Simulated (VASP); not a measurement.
# GaP (F-43m) in VASP: further runs

GaP is run at these levels: PBE, r2SCAN; tasks: single point.

Everything below comes from runs of VASP 6.6.1. Logs are shortened: lines on timing, memory, paths and dates and some standing lists are left out, and cuts for length are marked.

## 1. The cell of the first run

The structure is cubic, space group F-43m (No. 216). The conventional cell has a = 5.451 Å, b = 5.451 Å, c = 5.451 Å, α = 90.00°, β = 90.00°, γ = 90.00°. Ga (site symmetry -43m) has 4 P at 2.36 Å within 3.1 Å. P (site symmetry -43m) has 4 Ga at 2.36 Å within 3.1 Å.

## 2. Single point, PBE

INCAR reads:

```
SYSTEM = GaP
ALGO = Normal
EDIFF = 1E-6
ENCUT = 500
GGA = PE
GGA_COMPAT = .False.
ISIF = 2
ISMEAR = 0
LASPH = .True.
LCHARG = .False.
LREAL = .False.
LWAVE = .False.
NBANDS = 16
NELM = 120
PREC = Accurate
SIGMA = 0.01
```

KPOINTS reads:

```
k-points
0
Gamma
  4 4 4
  0 0 0
```

POSCAR reads:

```
GaP
1.0
    0.0000000000      2.7254101930      2.7254101930
    2.7254101930      0.0000000000      2.7254101930
    2.7254101930      2.7254101930      0.0000000000
Ga P
1 1
Direct
    0.0000000000      0.0000000000      0.0000000000
    0.2500000000      0.2500000000      0.2500000000
```

Potentials or basis: VASP PAW PBE potentials, release 64 (Ga_d, P).

Started as:

```bash
cat potpaw_PBE.64/Ga_d/POTCAR potpaw_PBE.64/P/POTCAR > POTCAR
mpirun -np 1 vasp_std > vasp.out
```

OUTCAR:

```text
SYSTEM = GaP
   EDIFF = 1E-6
   ENCUT = 500
   GGA = PE
   ISIF = 2
   ISMEAR = 0
   LASPH = .True.
   LREAL = .False.
   NELM = 120
   PREC = Accurate

 ion  position               nearest neighbor table
   1  0.000  0.000  0.000-   2 2.36   2 2.36   2 2.36   2 2.36
   2  0.250  0.250  0.250-   1 2.36   1 2.36   1 2.36   1 2.36

  LATTYP: Found a face centered cubic cell.
 ALAT       =     5.4508203860

  Lattice vectors:

 A1 = (   0.0000000000,   2.7254101930,   2.7254101930)
 A2 = (   2.7254101930,   0.0000000000,   2.7254101930)
 A3 = (   2.7254101930,   2.7254101930,   0.0000000000)

Analysis of symmetry for initial positions (statically):
=====================================================================
 Subroutine PRICEL returns:
 Original cell was already a primitive cell.

 Routine SETGRP: Setting up the symmetry group for a
 face centered cubic supercell.

 Subroutine GETGRP returns: Found 24 space group operations
 (whereof 24 operations were pure point group operations)
 out of a pool of 48 trial point group operations.

The static configuration has the point symmetry T_d .

Analysis of symmetry for dynamics (positions and initial velocities):
=====================================================================
 Subroutine PRICEL returns:
 Original cell was already a primitive cell.

 Routine SETGRP: Setting up the symmetry group for a
 face centered cubic supercell.

 Subroutine GETGRP returns: Found 24 space group operations
 (whereof 24 operations were pure point group operations)
 out of a pool of 48 trial point group operations.

The dynamic configuration has the point symmetry T_d .

 Subroutine INISYM returns: Found 24 space group operations
 (whereof 24 operations are pure point group operations),
 and found     1 'primitive' translations

----------------------------------------------------------------------------------------

                                     Primitive cell

  volume of cell :      40.4879

  direct lattice vectors                    reciprocal lattice vectors
     0.000000000  2.725410193  2.725410193    -0.183458623  0.183458623  0.183458623
     2.725410193  0.000000000  2.725410193     0.183458623 -0.183458623  0.183458623
     2.725410193  2.725410193  0.000000000     0.183458623  0.183458623 -0.183458623

  length of vectors
     3.854312058  3.854312058  3.854312058     0.317759655  0.317759655  0.317759655

  position of ions in fractional coordinates (direct lattice)
     0.000000000  0.000000000  0.000000000
     0.250000000  0.250000000  0.250000000

  ion indices of the primitive-cell ions
   primitive index   ion index
                 1           1
                 2           2

----------------------------------------------------------------------------------------

 KPOINTS: k-points

Automatic generation of k-mesh.
 Grid dimensions read from file:
 generate k-points for:    4    4    4

 Generating k-lattice:

  Cartesian coordinates                     Fractional coordinates (reciprocal lattice)
    -0.045864656  0.045864656  0.045864656     0.250000000  0.000000000  0.000000000
     0.045864656 -0.045864656  0.045864656     0.000000000  0.250000000  0.000000000
     0.045864656  0.045864656 -0.045864656     0.000000000  0.000000000  0.250000000

  Length of vectors
     0.079439914  0.079439914  0.079439914

  Shift w.r.t. Gamma in fractional coordinates (k-lattice)
     0.000000000  0.000000000  0.000000000

 Subroutine IBZKPT returns following result:
 ===========================================

 Found      8 irreducible k-points:

 Following reciprocal coordinates:
            Coordinates               Weight
  0.000000  0.000000  0.000000      1.000000
  0.250000  0.000000  0.000000      8.000000
  0.500000  0.000000  0.000000      4.000000
  0.250000  0.250000  0.000000      6.000000
  0.500000  0.250000  0.000000     24.000000
 -0.250000  0.250000  0.000000     12.000000
  0.500000  0.500000  0.000000      3.000000
 -0.250000  0.500000  0.250000      6.000000
   k-points           NKPTS =      8   k-points in BZ     NKDIM =      8   number of bands    NBANDS=     16
   number of dos      NEDOS =    301   number of ions     NIONS =      2
   total plane-waves  NPLWV =  21952
   dimension x,y,z NGX =    28 NGY =   28 NGZ =   28
   dimension x,y,z NGXF=    56 NGYF=   56 NGZF=   56
   ions per type =               1   1
   NGX,Y,Z   is equivalent  to a cutoff of  12.08, 12.08, 12.08 a.u.
   NGXF,Y,Z  is equivalent  to a cutoff of  24.15, 24.15, 24.15 a.u.
 SYSTEM =  GaP
   PREC   = accura    normal or accurate (medium, high low for compatibility)
   ISTART =      0    job   : 0-new  1-cont  2-samecut
   ICHARG =      2    charge: 1-file 2-atom 10-const
   ISPIN  =      1    spin polarized calculation?
   LNONCOLLINEAR =      F non collinear calculations
   LSORBIT =      F    spin-orbit coupling
   LASPH  =      T    aspherical Exc in radial PAW
   ENCUT  =  500.0 eV  36.75 Ry    6.06 a.u.   7.03  7.03  7.03*2*pi/ulx,y,z
   NELM   =    120;   NELMIN=  2; NELMDL= -5     # of ELM steps
   EDIFF  = 0.1E-05   stopping-criterion for ELM
   LREAL  =      F    real-space projection
   EDIFFG = 0.1E-04   stopping-criterion for IOM
   NSW    =      0    number of steps for IOM
   IBRION =     -1    ionic relax: 0-MD 1-quasi-New 2-CG
   NFREE  =      0    steps in history (QN), initial steepest desc. (CG)
   ISIF   =      2    stress and relaxation
   ISYM   =      2    0-nonsym 1-usesym 2-fastsym
   POTIM  = 0.5000    time-step for ionic-motion
   TEBEG  =    0.0;   TEEND  =   0.0 temperature during run
   PSTRESS=    0.0 pullay stress
   NELECT =      18.0000    total number of electrons
   NUPDOWN=      -1.0000    fix difference up-down
   EMIN   =  10.00;   EMAX   =-10.00  energy-range for DOS
   EFERMI =   0.00;   METHOD = LEGACY
   ISMEAR =     0;   SIGMA  =   0.01  broadening in eV -4-tet -1-fermi 0-gaus
   EFERMI_NEDOS =   21; number of points for ismear=-14 and -15
   IALGO  =     38    algorithm
   IMIX   =      4    mixing-type and parameters
     AMIX     =   0.40;   BMIX     =  1.00
     AMIX_MAG =   1.60;   BMIX_MAG =  1.00
  volume/ion in A,a.u.               =      20.24       136.61
  Fermi-wavevector in a.u.,A,eV,Ry     =   1.249464  2.361145 21.240880  1.561161
  Thomas-Fermi vector in A             =   2.383503
   LORBIT       =      0    0 simple, 1 ext, 2 COOP (PROOUT), +10 PAW based schemes
   GGA     = PE    functional components
   LHFCALC =     F    Hartree Fock is set to
   AEXX    =    0.0000 exact exchange contribution
   IVDW    =     0    specifies the selected vdW correction
   LEPSILON=     F    determine dielectric tensor
   LRPA    =     F    only Hartree local field effects (RPA)
 non-spin polarized calculation
 Gauss-broadening in eV      SIGMA  =   0.01
  energy-cutoff  :      500.00
  volume of cell :       40.49
 maximum number of plane-waves:      1056
   NGX = 13   NGY = 13   NGZ = 13

 number of electron      18.0000016 magnetization

 Free energy of the ion-electron system (eV)
  ---------------------------------------------------
  ext. energy  EPLUGINS =         0.00000000
  ---------------------------------------------------
  free energy    TOTEN  =        -8.97610883 eV

  energy without entropy =       -8.97610883  energy(sigma->0) =       -8.97610883

 E-fermi :   4.7468     XC(G=0):  -9.8099

 val. band max:        4.6970091420   @ k =   0.0000   0.0000   0.0000
 cond. band min:       6.3259858750   @ k =   0.5000   0.5000   0.0000
 fundamental gap:      1.6289767330
 Fermi energy:         4.7467890186

 k-point     1 :       0.0000    0.0000    0.0000
  band No.  band energies     occupation
      1      -9.9007      2.00000
      2      -9.9007      2.00000
      3      -9.9007      2.00000
      4      -9.8024      2.00000
      5      -9.8024      2.00000
      6      -7.8018      2.00000
      7       4.6970      2.00000
      8       4.6970      2.00000
      9       4.6970      2.00000
     10       6.5125      0.00000
     11       8.5557      0.00000
     12       8.5557      0.00000
     13       8.5557      0.00000
     14      13.4884      0.00000
     15      14.4598      0.00000
     16      14.4598      0.00000

 k-point     2 :       0.2500    0.0000    0.0000
  band No.  band energies     occupation
      1      -9.9433      2.00000
      2      -9.8861      2.00000
      3      -9.8861      2.00000
      4      -9.8011      2.00000
      5      -9.8011      2.00000
      6      -7.0256      2.00000
      7       0.8099      2.00000
      8       4.0305      2.00000
      9       4.0305      2.00000
     10       6.8343      0.00000
     11       9.4154      0.00000
     12       9.4154      0.00000
     13      11.0429      0.00000
     14      13.6542      0.00000
     15      13.6542      0.00000
     16      14.6054      0.00000

 k-point     3 :       0.5000    0.0000    0.0000
  band No.  band energies     occupation
      1      -9.9803      2.00000
      2      -9.8762      2.00000
      3      -9.8762      2.00000
      4      -9.7950      2.00000
      5      -9.7950      2.00000
      6      -5.7312      2.00000
      7      -1.9542      2.00000
      8       3.5735      2.00000
      9       3.5735      2.00000
     10       6.3507      0.00000
     11       9.3899      0.00000
     12       9.3899      0.00000
     13      12.9678      0.00000
     14      15.5870      0.00000
     15      16.3662      0.00000
     16      16.3662      0.00000

 k-point     4 :       0.2500    0.2500    0.0000
  band No.  band energies     occupation
      1      -9.9665      2.00000
      2      -9.8691      2.00000
      3      -9.8691      2.00000
      4      -9.8184      2.00000
      5      -9.7916      2.00000
      6      -6.7638      2.00000
      7       1.0140      2.00000
      8       3.0059      2.00000
      9       3.0059      2.00000
     10       6.8540      0.00000
     11       8.4025      0.00000
     12      11.4312      0.00000
     13      11.4312      0.00000
     14      12.4932      0.00000
     15      15.4120      0.00000
     16      17.3815      0.00000

 k-point     5 :       0.5000    0.2500    0.0000
  band No.  band energies     occupation
      1      -9.9916      2.00000
      2      -9.8622      2.00000
      3      -9.8543      2.00000
      4      -9.8170      2.00000
      5      -9.7898      2.00000
      6      -5.4080      2.00000
      7      -1.4499      2.00000
      8       1.4507      2.00000
      9       2.6563      2.00000
     10       7.1362      0.00000
     11       9.6124      0.00000
     12      11.2768      0.00000
     13      11.7460      0.00000
     14      15.5371      0.00000
     15      16.4611      0.00000
     16      17.8949      0.00000

 k-point     6 :      -0.2500    0.2500    0.0000
  band No.  band energies     occupation
      1      -9.9749      2.00000
      2      -9.8720      2.00000
      3      -9.8673      2.00000
      4      -9.8037      2.00000
      5      -9.8006      2.00000
      6      -5.9195      2.00000
      7      -0.7257      2.00000
      8       1.2894      2.00000
      9       3.4886      2.00000
     10       7.8440      0.00000
     11      10.3878      0.00000
     12      10.5222      0.00000
     13      10.9779      0.00000
     14      12.9968      0.00000
     15      15.7613      0.00000
     16      18.0139      0.00000

 k-point     7 :       0.5000    0.5000    0.0000
  band No.  band energies     occupation
      1     -10.0161      2.00000
      2      -9.8380      2.00000
      3      -9.8358      2.00000
      4      -9.8358      2.00000
      5      -9.7808      2.00000
      6      -4.8253      2.00000
      7      -2.0802      2.00000
      8       2.0035      2.00000
      9       2.0035      2.00000
     10       6.3260      0.00000
     11       6.4984      0.00000
     12      15.2749      0.00000
     13      15.2749      0.00000
     14      15.8986      0.00000
     15      17.0784      0.00000
     16      17.6846      0.00000

 k-point     8 :      -0.2500    0.5000    0.2500
  band No.  band energies     occupation
      1      -9.9967      2.00000
      2      -9.8626      2.00000
      3      -9.8413      2.00000
      4      -9.8175      2.00000
      5      -9.7936      2.00000
      6      -4.7327      2.00000
      7      -1.8746      2.00000
      8       1.1104      2.00000
      9       1.2621      2.00000
     10       9.3908      0.00000
     11       9.5483      0.00000
     12      10.7783      0.00000
     13      10.8389      0.00000
     14      16.2902      0.00000
     15      16.5804      0.00000
     16      18.4151      0.00000

------------------------ aborting loop because EDIFF is reached ----------------------------------------

  FORCE on cell =-STRESS in cart. coord.  units (eV):
  Direction    XX          YY          ZZ          XY          YZ          ZX
  --------------------------------------------------------------------------------------
  -------------------------------------------------------------------------------------
  Total        0.7131002      0.7131002      0.7131002      0.0000000      0.0000000     -0.0000000
  in kB       28.2186027     28.2186027     28.2186027      0.0000000      0.0000000     -0.0000000
  external PRESSURE =      28.2186027 kB  Pullay stress =       0.0000000 kB

 VOLUME and BASIS-vectors are now :
 -----------------------------------------------------------------------------
  energy-cutoff  :      500.00
  volume of cell :       40.49
      direct lattice vectors                 reciprocal lattice vectors
     0.000000000  2.725410193  2.725410193    -0.183458623  0.183458623  0.183458623
     2.725410193  0.000000000  2.725410193     0.183458623 -0.183458623  0.183458623
     2.725410193  2.725410193  0.000000000     0.183458623  0.183458623 -0.183458623

 POSITION                                       TOTAL-FORCE (eV/Angst)
 -----------------------------------------------------------------------------------
      0.00000      0.00000      0.00000        -0.000000     -0.000000     -0.000000
      1.36271      1.36271      1.36271         0.000000      0.000000      0.000000
 -----------------------------------------------------------------------------------
    total drift:                                0.000001      0.000001      0.000001

  FREE ENERGIE OF THE ION-ELECTRON SYSTEM (eV)
  ---------------------------------------------------
  free  energy   TOTEN  =        -8.9761088269 eV

  energy  without entropy=       -8.9761088269  energy(sigma->0) =       -8.97610883
```

Run time: 11 s. Hardware: 1 thread of Intel Xeon 8259CL, shared host; peak memory 0.15 GiB.

Results:

| Item | Value |
| --- | --- |
| Free energy | -8.9761 eV |
| Pressure | 2.8 GPa |
| Band gap on the k mesh | 1.63 eV, indirect (least direct gap 1.82 eV) |

Levels at points of the mesh, in eV from the valence-band top:
| k point | band 6 | band 7 | band 8 | band 9 | band 10 | band 11 | band 12 | band 13 |
| --- | --- | --- | --- | --- | --- | --- | --- | --- |
| (0.00, 0.00, 0.00) | -12.50 | 0.00 | 0.00 | 0.00 | 1.82 | 3.86 | 3.86 | 3.86 |
| (0.50, 0.00, 0.00) | -10.43 | -6.65 | -1.12 | -1.12 | 1.65 | 4.69 | 4.69 | 8.27 |
| (0.50, 0.50, 0.00) | -9.52 | -6.78 | -2.69 | -2.69 | 1.63 | 1.80 | 10.58 | 10.58 |

Caveat: the k points lie up to 0.50 Å⁻¹ apart.

## 3. Single point, r2SCAN

POSCAR is that of step 2.

INCAR.step1 reads:

```
SYSTEM = GaP
PREC = Accurate ; ENCUT = 550
ISMEAR = 0 ; SIGMA = 0.01
LREAL = .False. ; LASPH = .True.
NELM = 120 ; NBANDS = 16
GGA = PE ; ALGO = Normal
EDIFF = 1E-5 ; LWAVE = .True.
LCHARG = .False. ; GGA_COMPAT = .False.
```

INCAR.step2 reads:

```
SYSTEM = GaP
PREC = Accurate ; ENCUT = 550
EDIFF = 1E-6 ; ISMEAR = 0
SIGMA = 0.01 ; LREAL = .False.
LASPH = .True. ; NELM = 120
ALGO = Normal ; ISIF = 2
LWAVE = .False. ; LCHARG = .True.
METAGGA = R2SCAN ; LMIXTAU = .True.
LELF = .True. ; LVHAR = .True.
NBANDS = 16 ; ISTART = 1
GGA_COMPAT = .False.
```

KPOINTS reads:

```
regular mesh
0
Gamma
  4 4 4
  0 0 0
```

Potentials or basis: VASP PAW PBE potentials, release 64 (Ga_d, P).

Started as:

```bash
cat potpaw_PBE.64/Ga_d/POTCAR potpaw_PBE.64/P/POTCAR > POTCAR
cp INCAR.step1 INCAR
mpirun -np 1 vasp_std > vasp.out
cp INCAR.step2 INCAR
mpirun -np 1 vasp_std > vasp.out
```

It took 83 s on 1 thread of Intel Xeon 8259CL, shared host; peak memory 0.17 GiB.

Results (log left out):

- Free energy: -21.3321 eV
- Pressure: 0.4 GPa
- Band gap on the k mesh: 1.88 eV, indirect (least direct gap 2.34 eV)

Levels at points of the mesh, in eV from the valence-band top:
| k point | band 7 | band 8 | band 9 | band 10 | band 11 | band 12 |
| --- | --- | --- | --- | --- | --- | --- |
| (0.00, 0.00, 0.00) | 0.00 | 0.00 | 0.00 | 2.34 | 4.17 | 4.17 |
| (0.50, 0.00, 0.00) | -6.86 | -1.17 | -1.17 | 2.02 | 5.03 | 5.03 |
| (0.50, 0.50, 0.00) | -6.97 | -2.81 | -2.81 | 1.88 | 2.08 | 11.34 |

Caveat: the k points lie up to 0.50 Å⁻¹ apart; the PAW data sets were made with another functional, which shifts forces and pressure a little. A k mesh can miss the band edges.

(Continued in part 2 of 2.)
